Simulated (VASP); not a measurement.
# Zr3WSe2 (an interface model) in VASP: a series of runs

The runs below take Zr3WSe2 (an interface model) through single point, with LDA.

Everything below comes from runs of VASP 6.6.1. Logs are shortened: lines on timing, memory, paths and dates and some standing lists are left out, and cuts for length are marked.

## (1) The cell of the first run

The cell holds layers of an interface, 6 atoms: a = 3.247 Å, b = 3.247 Å, c = 25.113 Å, α = 90.00°, β = 90.00°, γ = 120.00°.

## (2) Single point, LDA

INCAR reads:

```
SYSTEM = Zr3WSe2
  PREC = Accurate
  ENCUT = 400
  EDIFF = 1E-6
  ISMEAR = 1
  SIGMA = 0.1
  LREAL = .False.
  LASPH = .True.
  NELM = 120
  ALGO = Normal
  ISIF = 2
  LWAVE = .False.
  LCHARG = .True.
  LDIPOL = .True.
  IDIPOL = 3
  DIPOL = 0.5 0.5 0.512
  GGA = CA
  LELF = .True.
  LVHAR = .True.
  LVACPOTAV = .True.
  NBANDS = 40
  GGA_COMPAT = .False.
  NELMDL = -8
```

KPOINTS reads:

```
regular mesh
0
Gamma
  8 8 1
  0 0 0
```

POSCAR reads:

```
Zr3WSe2
1.0
    3.2472578898      0.0000000000      0.0000000000
   -1.6236289449      2.8122078252      0.0000000000
    0.0000000000      0.0000000000     25.1132430564
Zr Se W
3 2 1
Direct
    0.3333333333      0.6666666667      0.2787373970
    0.6666666667      0.3333333333      0.3734965292
    0.3333333333      0.6666666667      0.4724233939
    0.3333333333      0.6666666667      0.5825428423
    0.3333333333      0.6666666667      0.7162671475
    1.0000000000      0.0000000000      0.6501385719
```

Potentials or basis: VASP PAW LDA potentials, release 64 (Zr_sv, Se, W_sv).

Command:

```
cat potpaw_LDA.64/Zr_sv/POTCAR potpaw_LDA.64/Se/POTCAR potpaw_LDA.64/W_sv/POTCAR > POTCAR
mpirun -np 1 vasp_std > vasp.out
```

OUTCAR:

```text
SYSTEM = Zr3WSe2
   PREC = Accurate
   ENCUT = 400
   EDIFF = 1E-6
   ISMEAR = 1
   LREAL = .False.
   LASPH = .True.
   NELM = 120
   ISIF = 2
   GGA = CA
   NELMDL = -8

 ion  position               nearest neighbor table
   1  0.333  0.667  0.279-   2 3.03   2 3.03   2 3.03
   2  0.667  0.333  0.373-   1 3.03   1 3.03   1 3.03   3 3.11   3 3.11   3 3.11
   3  0.333  0.667  0.472-   4 2.77   2 3.11   2 3.11   2 3.11
   4  0.333  0.667  0.583-   6 2.53   6 2.53   6 2.53   3 2.77
   5  0.333  0.667  0.716-   6 2.50   6 2.50   6 2.50
   6  0.000  0.000  0.650-   5 2.50   5 2.50   5 2.50   4 2.53   4 2.53   4 2.53

  LATTYP: Found a hexagonal cell.
 ALAT       =     3.2472578898
 C/A-ratio  =     7.7336768155

  Lattice vectors:

 A1 = (   3.2472578898,   0.0000000000,   0.0000000000)
 A2 = (  -1.6236289449,   2.8122078252,   0.0000000000)
 A3 = (   0.0000000000,   0.0000000000,  25.1132430564)

Analysis of symmetry for initial positions (statically):
=====================================================================
 Subroutine PRICEL returns:
 Original cell was already a primitive cell.

 Routine SETGRP: Setting up the symmetry group for a
 hexagonal supercell.

 Subroutine GETGRP returns: Found  6 space group operations
 (whereof  6 operations were pure point group operations)
 out of a pool of 24 trial point group operations.

The static configuration has the point symmetry C_3v.

Analysis of symmetry for dynamics (positions and initial velocities):
=====================================================================
 Subroutine PRICEL returns:
 Original cell was already a primitive cell.

 Routine SETGRP: Setting up the symmetry group for a
 hexagonal supercell.

 Subroutine GETGRP returns: Found  6 space group operations
 (whereof  6 operations were pure point group operations)
 out of a pool of 24 trial point group operations.

The dynamic configuration has the point symmetry C_3v.

 Subroutine INISYM returns: Found  6 space group operations
 (whereof  6 operations are pure point group operations),
 and found     1 'primitive' translations

----------------------------------------------------------------------------------------

                                     Primitive cell

  volume of cell :     229.3332

  direct lattice vectors                    reciprocal lattice vectors
     3.247257890  0.000000000  0.000000000     0.307952135  0.177796248  0.000000000
    -1.623628945  2.812207825  0.000000000     0.000000000  0.355592496  0.000000000
     0.000000000  0.000000000 25.113243056     0.000000000  0.000000000  0.039819628

  length of vectors
     3.247257890  3.247257890 25.113243056     0.355592496  0.355592496  0.039819628

  position of ions in fractional coordinates (direct lattice)
     0.333333333  0.666666667  0.278737397
     0.666666667  0.333333333  0.373496529
     0.333333333  0.666666667  0.472423394
     0.333333333  0.666666667  0.582542842
     0.333333333  0.666666667  0.716267147
     0.000000000  0.000000000  0.650138572

  ion indices of the primitive-cell ions
   primitive index   ion index
                 1           1
                 2           2
                 3           3
                 4           4
                 5           5
                 6           6

----------------------------------------------------------------------------------------

 KPOINTS: regular mesh

Automatic generation of k-mesh.
 Grid dimensions read from file:
 generate k-points for:    8    8    1

 Generating k-lattice:

  Cartesian coordinates                     Fractional coordinates (reciprocal lattice)
     0.038494017  0.022224531  0.000000000     0.125000000  0.000000000  0.000000000
     0.000000000  0.044449062  0.000000000     0.000000000  0.125000000  0.000000000
     0.000000000  0.000000000  0.039819628     0.000000000  0.000000000  1.000000000

  Length of vectors
     0.044449062  0.044449062  0.039819628

  Shift w.r.t. Gamma in fractional coordinates (k-lattice)
     0.000000000  0.000000000  0.000000000

 Subroutine IBZKPT returns following result:
 ===========================================

 Found     10 irreducible k-points:

 Following reciprocal coordinates:
            Coordinates               Weight
  0.000000  0.000000  0.000000      1.000000
  0.125000 -0.000000  0.000000      6.000000
  0.250000 -0.000000  0.000000      6.000000
  0.375000 -0.000000  0.000000      6.000000
  0.500000 -0.000000  0.000000      3.000000
  0.125000  0.125000  0.000000      6.000000
  0.250000  0.125000  0.000000     12.000000
  0.375000  0.125000  0.000000     12.000000
  0.250000  0.250000  0.000000      6.000000
  0.375000  0.250000  0.000000      6.000000
   k-points           NKPTS =     10   k-points in BZ     NKDIM =     10   number of bands    NBANDS=     40
   number of dos      NEDOS =    301   number of ions     NIONS =      6
   total plane-waves  NPLWV =  96768
   dimension x,y,z NGX =    24 NGY =   24 NGZ =  168
   dimension x,y,z NGXF=    48 NGYF=   48 NGZF=  336
   ions per type =               3   2   1
   NGX,Y,Z   is equivalent  to a cutoff of  12.29, 12.29, 11.12 a.u.
   NGXF,Y,Z  is equivalent  to a cutoff of  24.57, 24.57, 22.24 a.u.
 SYSTEM =  Zr3WSe2
   PREC   = accura    normal or accurate (medium, high low for compatibility)
   ISTART =      0    job   : 0-new  1-cont  2-samecut
   ICHARG =      2    charge: 1-file 2-atom 10-const
   ISPIN  =      1    spin polarized calculation?
   LNONCOLLINEAR =      F non collinear calculations
   LSORBIT =      F    spin-orbit coupling
   LASPH  =      T    aspherical Exc in radial PAW
   ENCUT  =  400.0 eV  29.40 Ry    5.42 a.u.   5.30  5.30 40.95*2*pi/ulx,y,z
   NELM   =    120;   NELMIN=  2; NELMDL= -8     # of ELM steps
   EDIFF  = 0.1E-05   stopping-criterion for ELM
   LREAL  =      F    real-space projection
   EDIFFG = 0.1E-04   stopping-criterion for IOM
   NSW    =      0    number of steps for IOM
   IBRION =     -1    ionic relax: 0-MD 1-quasi-New 2-CG
   NFREE  =      0    steps in history (QN), initial steepest desc. (CG)
   ISIF   =      2    stress and relaxation
   ISYM   =      2    0-nonsym 1-usesym 2-fastsym
   POTIM  = 0.5000    time-step for ionic-motion
   TEBEG  =    0.0;   TEEND  =   0.0 temperature during run
   PSTRESS=    0.0 pullay stress
   NELECT =      62.0000    total number of electrons
   NUPDOWN=      -1.0000    fix difference up-down
   EMIN   =  10.00;   EMAX   =-10.00  energy-range for DOS
   EFERMI =   0.00;   METHOD = LEGACY
   ISMEAR =     1;   SIGMA  =   0.10  broadening in eV -4-tet -1-fermi 0-gaus
   EFERMI_NEDOS =   21; number of points for ismear=-14 and -15
   IALGO  =     38    algorithm
   IMIX   =      4    mixing-type and parameters
     AMIX     =   0.40;   BMIX     =  1.00
     AMIX_MAG =   1.60;   BMIX_MAG =  1.00
  volume/ion in A,a.u.               =      38.22       257.94
  Fermi-wavevector in a.u.,A,eV,Ry     =   1.058562  2.000393 15.246063  1.120554
  Thomas-Fermi vector in A             =   2.193876
   LORBIT       =      0    0 simple, 1 ext, 2 COOP (PROOUT), +10 PAW based schemes
   GGA     = CA    functional components
   LHFCALC =     F    Hartree Fock is set to
   AEXX    =    0.0000 exact exchange contribution
   IVDW    =     0    specifies the selected vdW correction
   LEPSILON=     F    determine dielectric tensor
   LRPA    =     F    only Hartree local field effects (RPA)
 non-spin polarized calculation
 Methfessel and Paxton  Order N= 1 SIGMA  =   0.10
  energy-cutoff  :      400.00
  volume of cell :      229.33
 maximum number of plane-waves:      4184
 NGX is ok and might be reduce to    24
   NGX = 11   NGY = 11   NGZ = 81

 dipolmoment           0.000000      0.000000      0.000667 electrons x Angstroem

 number of electron      62.0000004 magnetization

 dipolmoment           0.000000      0.000000     -0.000109 electrons x Angstroem

 Free energy of the ion-electron system (eV)
  ---------------------------------------------------
  ext. energy  EPLUGINS =         0.00000000
  ---------------------------------------------------
  free energy    TOTEN  =       -50.61596702 eV

  energy without entropy =      -50.61771593  energy(sigma->0) =      -50.61654999

 E-fermi :   2.6192     XC(G=0):  -6.8806

 val. band max:        2.6021831898   @ k =   0.3750  -0.0000   0.0000
 cond. band min:       2.6578208971   @ k =   0.5000  -0.0000   0.0000
 fundamental gap:      0.0556377072
 Fermi energy:         2.6191596215

 k-point     1 :       0.0000    0.0000    0.0000
  band No.  band energies     occupation
      1     -71.7999      2.00000
      2     -45.9323      2.00000
      3     -45.8272      2.00000
      4     -45.4240      2.00000
      5     -36.3341      2.00000
      6     -36.1840      2.00000
[... 32 lines left out ...]
     39       4.3887     -0.00000
     40       4.9116      0.00000

 k-point     2 :       0.1250   -0.0000    0.0000
  band No.  band energies     occupation
      1     -71.7980      2.00000
      2     -45.9193      2.00000
      3     -45.8148      2.00000
      4     -45.4139      2.00000
      5     -36.3261      2.00000
      6     -36.2251      2.00000
[... 32 lines left out ...]
     39       4.3533     -0.00000
     40       4.4495     -0.00000

 k-point     3 :       0.2500   -0.0000    0.0000
  band No.  band energies     occupation
      1     -71.7934      2.00000
      2     -45.8876      2.00000
      3     -45.7846      2.00000
      4     -45.3896      2.00000
      5     -36.3232      2.00000
      6     -36.3069      2.00000
[... 251 lines left out ...]
  band No.  band energies     occupation
      1     -71.7868      2.00000
      2     -45.8425      2.00000
      3     -45.7413      2.00000
      4     -45.3550      2.00000
      5     -36.4082      2.00000
      6     -36.3011      2.00000
[... 32 lines left out ...]
     39       4.8711      0.00000
     40       5.6835      0.00000

 k-point    10 :       0.3750    0.2500    0.0000
  band No.  band energies     occupation
      1     -71.7854      2.00000
      2     -45.8331      2.00000
      3     -45.7322      2.00000
      4     -45.3478      2.00000
      5     -36.4114      2.00000
      6     -36.3330      2.00000
[... 32 lines left out ...]
     39       5.0553      0.00000
     40       6.1449      0.00000

------------------------ aborting loop because EDIFF is reached ----------------------------------------

  FORCE on cell =-STRESS in cart. coord.  units (eV):
  Direction    XX          YY          ZZ          XY          YZ          ZX
  --------------------------------------------------------------------------------------
  -------------------------------------------------------------------------------------
  Total       -4.0031406     -4.0031406      0.2159847     -0.0000000     -0.0000000      0.0000000
  in kB      -27.9669066    -27.9669066      1.5089214     -0.0000000     -0.0000000      0.0000000
  external PRESSURE =     -18.1416306 kB  Pullay stress =       0.0000000 kB

 VOLUME and BASIS-vectors are now :
 -----------------------------------------------------------------------------
  energy-cutoff  :      400.00
  volume of cell :      229.33
      direct lattice vectors                 reciprocal lattice vectors
     3.247257890  0.000000000  0.000000000     0.307952135  0.177796248  0.000000000
    -1.623628945  2.812207825  0.000000000     0.000000000  0.355592496  0.000000000
     0.000000000  0.000000000 25.113243056     0.000000000  0.000000000  0.039819628

 POSITION                                       TOTAL-FORCE (eV/Angst)
 -----------------------------------------------------------------------------------
     -0.00000      1.87481      7.00000         0.000000     -0.000000      0.038157
      1.62363      0.93740      9.37971        -0.000000     -0.000000     -0.061106
     -0.00000      1.87481     11.86408        -0.000000      0.000000      0.009945
     -0.00000      1.87481     14.62954        -0.000000     -0.000000     -0.080167
     -0.00000      1.87481     17.98779        -0.000000     -0.000000      0.122637
      0.00000      0.00000     16.32709         0.000000     -0.000000     -0.029465
 -----------------------------------------------------------------------------------
    total drift:                                0.000000     -0.000000      0.000368

  FREE ENERGIE OF THE ION-ELECTRON SYSTEM (eV)
  ---------------------------------------------------
  free  energy   TOTEN  =       -50.6159670245 eV

  energy  without entropy=      -50.6177159252  energy(sigma->0) =      -50.61654999

 vacuum level on the upper side and lower side of the slab         7.050         7.050
```

Wall time 2.8 min (1 thread of Intel Xeon (Emerald Rapids), shared host); peak memory 0.27 GiB.

What came out:

```
Free energy            : -50.6160 eV
Largest force          : 0.123 eV/Å
Band gap on the k mesh : zero (bands 31 and 32 overlap by 1.03 eV)
```

Forces in eV/Å, atoms in the order of the input:
```
Zr   0.000  0.000  0.038
Zr   0.000  0.000 -0.061
Zr   0.000  0.000  0.010
Se   0.000  0.000 -0.080
Se   0.000  0.000  0.123
W    0.000  0.000 -0.029
```

Levels at points of the mesh, in eV from the Fermi level:
```csv
k point,band 29,band 30,band 31,band 32,band 33,band 34
"(0.00, 0.00, 0.00)",0.04,0.79,0.79,0.89,0.89,1.19
"(0.50, 0.00, 0.00)",-1.24,-0.77,0.04,0.88,0.92,1.60
```

Caveat: spin-orbit coupling is left out, which moves the levels of the heavy elements.

## (3) Single point, LDA

INCAR reads:

```
ALGO = Normal ; DIPOL = 0.5 0.5 0.512
EDIFF = 1E-6 ; ENCUT = 400
GGA = CA ; GGA_COMPAT = F
IDIPOL = 3 ; ISIF = 2
ISMEAR = 1 ; LASPH = T
LCHARG = F ; LDIPOL = T
LREAL = F ; LWAVE = F
NBANDS = 40 ; NELM = 120
NELMDL = -8 ; PREC = Accurate
SIGMA = 0.1
```

KPOINTS reads:

```
k-points
0
Gamma
  12 12 1
```

POSCAR reads:

```
Zr3WSe2
1.0
    3.2472578898      0.0000000000      0.0000000000
   -1.6236289449      2.8122078252      0.0000000000
    0.0000000000      0.0000000000     25.1132430564
Zr Se W
3 2 1
Direct
    0.3333333333      0.6666666667      0.2787373970
    0.6666666667      0.3333333333      0.3726582703
    0.3333333333      0.6666666667      0.4722339170
    0.3333333333      0.6666666667      0.5821094601
    0.3333333333      0.6666666667      0.7159383469
    1.0000000000      0.0000000000      0.6497708536
```

Potentials or basis: VASP PAW LDA potentials, release 64 (Zr_sv, Se, W_sv).

Command:

```
cat potpaw_LDA.64/Zr_sv/POTCAR potpaw_LDA.64/Se/POTCAR potpaw_LDA.64/W_sv/POTCAR > POTCAR
mpirun -np 1 vasp_std > vasp.out
```

Wall time 4.3 min (1 thread of Intel Xeon (Emerald Rapids), shared host); peak memory 0.31 GiB.

It converged, with:

```yaml
Free_energy: -50.6103 eV
Largest_force: 0.103 eV/Å
Band_gap_on_the_k_mesh: zero (bands 31 and 32 overlap by 1.09 eV)
```

Forces on the atoms (eV/Å):
```
Zr   0.000  0.000 -0.012
Zr   0.000  0.000 -0.003
Zr   0.000  0.000  0.002
Se   0.000  0.000 -0.084
Se   0.000  0.000  0.103
W    0.000  0.000 -0.006
```

Levels at points of the mesh, in eV from the Fermi level:
```csv
k point,band 27,band 28,band 29,band 30,band 31,band 32,band 33,band 34,band 35,band 36
"(0.00, 0.00, 0.00)",-2.16,-1.64,0.01,0.74,0.74,0.85,0.85,1.11,1.36,1.36
"(0.50, 0.00, 0.00)",-2.11,-1.92,-1.28,-0.81,0.01,0.84,0.88,1.59,1.64,1.86
```

Caveat: spin-orbit coupling is left out, which moves the levels of the heavy elements.

The gap in the log of VASP goes by the Fermi energy; the results here count the filled bands.